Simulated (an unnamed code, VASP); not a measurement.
**ZnCu: VASP beside the unnamed code**

```
CELL_PARAMETERS angstrom
2.85972 0.00000 0.00000
0.00000 2.85972 0.00000
0.00000 0.00000 2.85972
ATOMIC_POSITIONS crystal
Zn 0.50000 0.50000 0.50000
Cu 0.00000 0.00000 0.00000
```

Alike in both runs: functional r2SCAN; k mesh 11 × 11 × 11; occupations fermi-dirac, width 0.1 eV; no spin polarisation.

The unnamed code relaxed the structure, and its values are those at the end. VASP's run is a single point on that final structure, the one shown.

```csv
,VASP,unnamed code
version,VASP 6.6.1,unnamed code
potentials or method,"VASP PAW PBE potentials, release 64 (Zn, Cu_sv_GW)",PAW plane waves
plane-wave cutoff (eV),900,500
valence electrons in the cell,31,31
```

```tsv
	VASP	unnamed code	unnamed code less VASP
pressure (GPa)	9.9	9.8	-0.16
```

VASP's potentials were made for PBE, not for r2SCAN. The unnamed code's warnings: stress scf threshold loose.

Run times:

|  | VASP | unnamed code |
| --- | --- | --- |
| wall time | not given | 7.5 s |
| run on | 1 core | 2 threads |
| processor | AMD EPYC 9R45 (Zen 5) | Intel Xeon Platinum 8259CL (Skylake/Cascade Lake) |
| launch command | `mpirun -np 1 vasp_std > vasp.out` | `dft run input.yaml --threads 2 --pin off --max-ram 5632MiB --backend cpu --events-out ev --progress --plain --runs-dir out` |

Each time is that of a single run on a shared host, so it is rough. The unnamed code's time covers its whole relaxation. The unnamed code was a development build.
